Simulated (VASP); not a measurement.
# Rb (Cmcm) in VASP: notebook, part 2 of 2

VASP 6.6.1.

## 3. Single point, r2SCAN

This run uses another cell than the first one, of 90.22 Å³/atom.

POSCAR

```
Rb
1.0
    2.4922260340     -4.3642538601      0.0000000000
    2.4922260340      4.3642538601      0.0000000000
    0.0000000000      0.0000000000      8.2950642556
Rb
2
Direct
    0.8397110000      0.1602890000      0.7500000000
    0.1602890000      0.8397110000      0.2500000000
```

INCAR.step1

```
  PREC = Accurate
  ENCUT = 520
  ISMEAR = 1
  SIGMA = 0.1
  LREAL = F
  LASPH = T
  NELM = 80
  NBANDS = 16
  GGA = PE
  ALGO = Normal
  EDIFF = 1E-4
  LWAVE = T
  LCHARG = F
```

INCAR.step2

```
  PREC = Accurate
  ENCUT = 520
  EDIFF = 1E-7
  ISMEAR = 1
  SIGMA = 0.1
  LREAL = F
  LASPH = T
  NELM = 80
  ALGO = Normal
  ISIF = 2
  LWAVE = F
  LCHARG = T
  METAGGA = R2SCAN
  LMIXTAU = T
  LELF = T
  LVHAR = T
  NBANDS = 16
  ISTART = 1
```

KPOINTS

```
regular mesh
0
Gamma
  7 7 4
```

Potentials or basis: VASP PAW PBE potentials, release 64 (Rb_sv).

Launch:

```sh
> cat potpaw_PBE.64/Rb_sv/POTCAR > POTCAR
> cp INCAR.step1 INCAR
> mpirun -np 1 vasp_std > vasp.out
> cp INCAR.step2 INCAR
> mpirun -np 1 vasp_std > vasp.out
```

OUTCAR:

```text
PREC = Accurate
   ENCUT = 520
   EDIFF = 1E-7
   ISMEAR = 1
   LREAL = F
   LASPH = T
   NELM = 80
   ISIF = 2
   METAGGA = R2SCAN
   ISTART = 1

 ion  position               nearest neighbor table
   1  0.840  0.160  0.750-   2 5.00   2 5.00   2 5.09   2 5.09   2 5.09   2 5.09
   2  0.160  0.840  0.250-   1 5.00   1 5.00   1 5.09   1 5.09   1 5.09   1 5.09

  LATTYP: Found a base centered orthorhombic cell.
 ALAT       =     4.9844520680
 B/A-ratio  =     1.7511468866
 C/A-ratio  =     1.6641877868

  Lattice vectors:

 A1 = (   2.4922260340,  -4.3642538601,   0.0000000000)
 A2 = (   2.4922260340,   4.3642538601,   0.0000000000)
 A3 = (   0.0000000000,   0.0000000000,   8.2950642556)

Analysis of symmetry for initial positions (statically):
=====================================================================
 Subroutine PRICEL returns:
 Original cell was already a primitive cell.

 Routine SETGRP: Setting up the symmetry group for a
 base centered orthorhombic supercell.

 Subroutine GETGRP returns: Found  8 space group operations
 (whereof  4 operations were pure point group operations)
 out of a pool of  8 trial point group operations.
[... 165 lines left out ...]

 E-fermi :   0.0561     XC(G=0):  -5.7496

 val. band max:        0.0213350059   @ k =   0.1429   0.1429   0.2500
 cond. band min:       0.1718106073   @ k =  -0.2857   0.2857   0.2500
 fundamental gap:      0.1504756014
 Fermi energy:         0.0561259102

 k-point     1 :       0.0000    0.0000    0.0000
  band No.  band energies     occupation
      1     -29.9791      2.00000
      2     -29.9750      2.00000
      3     -13.5652      2.00000
      4     -13.4826      2.00000
      5     -13.4790      2.00000
      6     -13.4684      2.00000
[... 433 lines left out ...]
      3     -13.5505      2.00000
      4     -13.5409      2.00000
      5     -13.5141      2.00000
      6     -13.5031      2.00000
[... 8 lines left out ...]
     15       3.3959      0.00000
     16       4.5252      0.00000

 [... further k-points ...]

------------------------ aborting loop because EDIFF is reached ----------------------------------------

  FORCE on cell =-STRESS in cart. coord.  units (eV):
  Direction    XX          YY          ZZ          XY          YZ          ZX
  --------------------------------------------------------------------------------------
  -------------------------------------------------------------------------------------
  Total        0.1896189      0.1822426      0.1735661      0.0000000      0.0000000      0.0000000
  in kB        1.6836233      1.6181296      1.5410909      0.0000000      0.0000000      0.0000000
  external PRESSURE =       1.6142813 kB  Pullay stress =       0.0000000 kB

 VOLUME and BASIS-vectors are now :
 -----------------------------------------------------------------------------
  energy-cutoff  :      520.00
  volume of cell :      180.45
      direct lattice vectors                 reciprocal lattice vectors
     2.492226034 -4.364253860  0.000000000     0.200623857 -0.114567121  0.000000000
     2.492226034  4.364253860  0.000000000     0.200623857  0.114567121  0.000000000
     0.000000000  0.000000000  8.295064256     0.000000000  0.000000000  0.120553617

 POSITION                                       TOTAL-FORCE (eV/Angst)
 -----------------------------------------------------------------------------------
      2.49223     -2.96517      6.22130         0.000000      0.003477      0.000000
      2.49223      2.96517      2.07377         0.000000     -0.003477     -0.000000
 -----------------------------------------------------------------------------------
    total drift:                                0.000000      0.000000     -0.000000

  FREE ENERGIE OF THE ION-ELECTRON SYSTEM (eV)
  ---------------------------------------------------
  free  energy   TOTEN  =       -27.8373345248 eV

  energy  without entropy=      -27.8382426423  energy(sigma->0) =      -27.83763723
```

Run time: 11 min. Hardware: 1 thread of Intel Xeon Platinum 8375C at 2.90GHz (Ice Lake), shared host; peak memory 0.4 GiB.

Results:

* Free energy: -27.8373 eV
* Pressure: 0.2 GPa
* Largest force: 0.003 eV/Å
* Band gap on the k mesh: zero (bands 9 and 10 overlap by 2.08 eV)

Forces on the atoms (eV/Å):
```
Rb   0.000  0.003  0.000
Rb   0.000 -0.003  0.000
```

Caveat: the PAW data sets were made with another functional, which shifts forces and pressure a little.

## 4. Single point, r2SCAN

This run uses another cell than the first one, of 92.76 Å³/atom.

POSCAR

```
Rb
1.0
    2.5154108634     -4.4048539019      0.0000000000
    2.5154108634      4.4048539019      0.0000000000
    0.0000000000      0.0000000000      8.3722320753
Rb
2
Direct
    0.8397110000      0.1602890000      0.7500000000
    0.1602890000      0.8397110000      0.2500000000
```

INCAR.step1

```
PREC = Accurate ; ENCUT = 520
ISMEAR = 1 ; SIGMA = 0.1
LREAL = F ; LASPH = T
NELM = 60 ; NBANDS = 16
GGA = PE ; ALGO = Normal
EDIFF = 1E-4 ; LWAVE = T
LCHARG = F
```

INCAR.step2

```
PREC = Accurate ; ENCUT = 520
EDIFF = 1E-6 ; ISMEAR = 1
SIGMA = 0.1 ; LREAL = F
LASPH = T ; NELM = 60
ALGO = Normal ; ISIF = 2
LWAVE = F ; LCHARG = T
METAGGA = R2SCAN ; LMIXTAU = T
LELF = T ; LVHAR = T
NBANDS = 16 ; ISTART = 1
```

KPOINTS

```
Automatic mesh
0
Gamma
  7 7 4
```

Launch:

```sh
> cat potpaw_PBE.64/Rb_sv/POTCAR > POTCAR
> cp INCAR.step1 INCAR
> mpirun -np 1 vasp_std > vasp.out
> cp INCAR.step2 INCAR
> mpirun -np 1 vasp_std > vasp.out
```

Wall time 14 min (1 thread of Intel Xeon Platinum 8375C at 2.90GHz (Ice Lake), shared host); peak memory 0.4 GiB.

It converged, with:

```yaml
Free_energy: -27.8411 eV
Pressure: 0.1 GPa
Largest_force: 0.004 eV/Å
Band_gap_on_the_k_mesh: zero (bands 9 and 10 overlap by 2.06 eV)
```

Forces in eV/Å, atoms in the order of the input:
```
Rb   0.000  0.004  0.000
Rb   0.000 -0.004  0.000
```

Levels at points of the mesh, in eV from the Fermi level:
```tsv
k point	band 5	band 6	band 7	band 8	band 9	band 10	band 11	band 12	band 13	band 14
(0.00, 0.00, 0.00)	-13.55	-13.54	-13.54	-13.54	-2.04	0.26	0.55	3.83	3.90	3.97
(0.00, 0.00, 0.50)	-13.55	-13.55	-13.55	-13.55	-1.35	-1.35	2.49	2.49	3.93	3.93
```

Caveat: the PAW data sets were made with another functional, which shifts forces and pressure a little.

## 5. Single point, r2SCAN

This run uses another cell than the first one, of 95.31 Å³/atom.

POSCAR

```
Rb
1.0
    2.5381760000     -4.4447190000      0.0000000000
    2.5381760000      4.4447190000      0.0000000000
    0.0000000000      0.0000000000      8.4480030000
Rb
2
Direct
    0.8397110000      0.1602890000      0.7500000000
    0.1602890000      0.8397110000      0.2500000000
```

INCAR.step1

```
  ALGO = Normal
  EDIFF = 1E-4
  ENCUT = 520
  GGA = PE
  ISMEAR = 1
  LASPH = T
  LCHARG = F
  LREAL = F
  LWAVE = T
  NBANDS = 16
  NELM = 60
  PREC = Accurate
  SIGMA = 0.1
```

INCAR.step2

```
  ALGO = Normal
  EDIFF = 1E-7
  ENCUT = 520
  ISIF = 2
  ISMEAR = 1
  ISTART = 1
  LASPH = T
  LCHARG = F
  LMIXTAU = T
  LREAL = F
  LWAVE = F
  METAGGA = R2SCAN
  NBANDS = 16
  NELM = 60
  PREC = Accurate
  SIGMA = 0.1
```

KPOINTS

```
k-points
0
Gamma
  7 7 4
```

Launch:

```sh
> cat potpaw_PBE.64/Rb_sv/POTCAR > POTCAR
> cp INCAR.step1 INCAR
> mpirun -np 1 vasp_std > vasp.out
> cp INCAR.step2 INCAR
> mpirun -np 1 vasp_std > vasp.out
```

Run time: 15 min. Hardware: 1 thread of Intel Xeon Platinum 8375C at 2.90GHz (Ice Lake), shared host; peak memory 0.4 GiB.

The run converged. Its results:

```yaml
Free_energy: -27.8423 eV
Pressure: 0.0 GPa
Largest_force: 0.004 eV/Å
Band_gap_on_the_k_mesh: zero (bands 9 and 10 overlap by 2.03 eV)
```

Forces on the atoms (eV/Å):
```
Rb   0.000  0.004  0.000
Rb   0.000 -0.004  0.000
```

Levels at points of the mesh, in eV from the Fermi level:
| k point | band 7 | band 8 | band 9 | band 10 | band 11 | band 12 |
| --- | --- | --- | --- | --- | --- | --- |
| (0.00, 0.00, 0.00) | -13.56 | -13.56 | -2.00 | 0.26 | 0.54 | 3.81 |
| (0.00, 0.00, 0.50) | -13.56 | -13.56 | -1.33 | -1.33 | 2.48 | 2.48 |

Caveat: the PAW data sets were made with another functional, which shifts forces and pressure a little.

## 6. Single point, r2SCAN

This run uses another cell than the first one, of 97.85 Å³/atom.

POSCAR

```
Rb
1.0
    2.5605399365     -4.4838815377      0.0000000000
    2.5605399365      4.4838815377      0.0000000000
    0.0000000000      0.0000000000      8.5224385799
Rb
2
Direct
    0.8397110000      0.1602890000      0.7500000000
    0.1602890000      0.8397110000      0.2500000000
```

INCAR.step1

```
SYSTEM = Rb
ALGO = Normal
EDIFF = 1E-4
ENCUT = 520
GGA = PE
ISMEAR = 1
LASPH = .True.
LCHARG = .False.
LREAL = .False.
LWAVE = .True.
NBANDS = 16
NELM = 80
PREC = Accurate
SIGMA = 0.1
```

INCAR.step2

```
SYSTEM = Rb
ALGO = Normal
EDIFF = 1E-6
ENCUT = 520
ISIF = 2
ISMEAR = 1
ISTART = 1
LASPH = .True.
LCHARG = .False.
LMIXTAU = .True.
LREAL = .False.
LWAVE = .False.
METAGGA = R2SCAN
NBANDS = 16
NELM = 80
PREC = Accurate
SIGMA = 0.1
```

KPOINTS

```
k-points
0
Gamma
  7 7 4
  0 0 0
```

Potentials or basis: VASP PAW PBE potentials, release 64 (Rb_sv).

Launch:

```sh
> cat potpaw_PBE.64/Rb_sv/POTCAR > POTCAR
> cp INCAR.step1 INCAR
> mpirun -np 1 vasp_std > vasp.out
> cp INCAR.step2 INCAR
> mpirun -np 1 vasp_std > vasp.out
```

Run time: 12 min. Hardware: 1 thread of Intel Xeon Platinum 8375C at 2.90GHz (Ice Lake), shared host; peak memory 0.41 GiB.

The run converged. Its results:

- Free energy: -27.8413 eV
- Pressure: -0.1 GPa
- Largest force: 0.004 eV/Å
- Band gap on the k mesh: zero (bands 9 and 10 overlap by 2.01 eV)

Forces in eV/Å, atoms in the order of the input:
```
Rb   0.000  0.004  0.000
Rb   0.000 -0.004  0.000
```

Levels at points of the mesh, in eV from the Fermi level:
| k point | band 5 | band 6 | band 7 | band 8 | band 9 | band 10 | band 11 | band 12 | band 13 | band 14 |
| --- | --- | --- | --- | --- | --- | --- | --- | --- | --- | --- |
| (0.00, 0.00, 0.00) | -13.58 | -13.58 | -13.58 | -13.57 | -1.97 | 0.27 | 0.53 | 3.79 | 3.85 | 3.92 |
| (0.00, 0.00, 0.50) | -13.58 | -13.58 | -13.58 | -13.58 | -1.31 | -1.31 | 2.46 | 2.46 | 3.88 | 3.88 |

Caveat: the PAW data sets were made with another functional, which shifts forces and pressure a little.

## 7. The runs side by side

```csv
cell,gap on the mesh (eV),pressure (GPa)
"a = 4.978, b = 4.978, c = 8.216 Å, angles 90.0, 90.0, 120.5°, 2 atoms",none,0.3
"a = 5.026, b = 5.026, c = 8.295 Å, angles 90.0, 90.0, 120.5°, 2 atoms",none,0.2
"a = 5.072, b = 5.072, c = 8.372 Å, angles 90.0, 90.0, 120.5°, 2 atoms",none,0.1
"a = 5.118, b = 5.118, c = 8.448 Å, angles 90.0, 90.0, 120.5°, 2 atoms",none,0.0
"a = 5.163, b = 5.163, c = 8.522 Å, angles 90.0, 90.0, 120.5°, 2 atoms",none,-0.1
```

Alike in all rows: task single point; level r2SCAN; potentials or basis VASP PAW PBE potentials, release 64 (Rb_sv); no spin polarisation; k mesh 7 × 7 × 4; cutoff (eV) 520; smearing methfessel-paxton 0.1 eV.

Caveats: the PAW data sets were made with another functional, which shifts forces and pressure a little.

Absolute energies hang on the potentials; compare differences alone.

The gap in the log of VASP goes by the Fermi energy; the results here count the filled bands.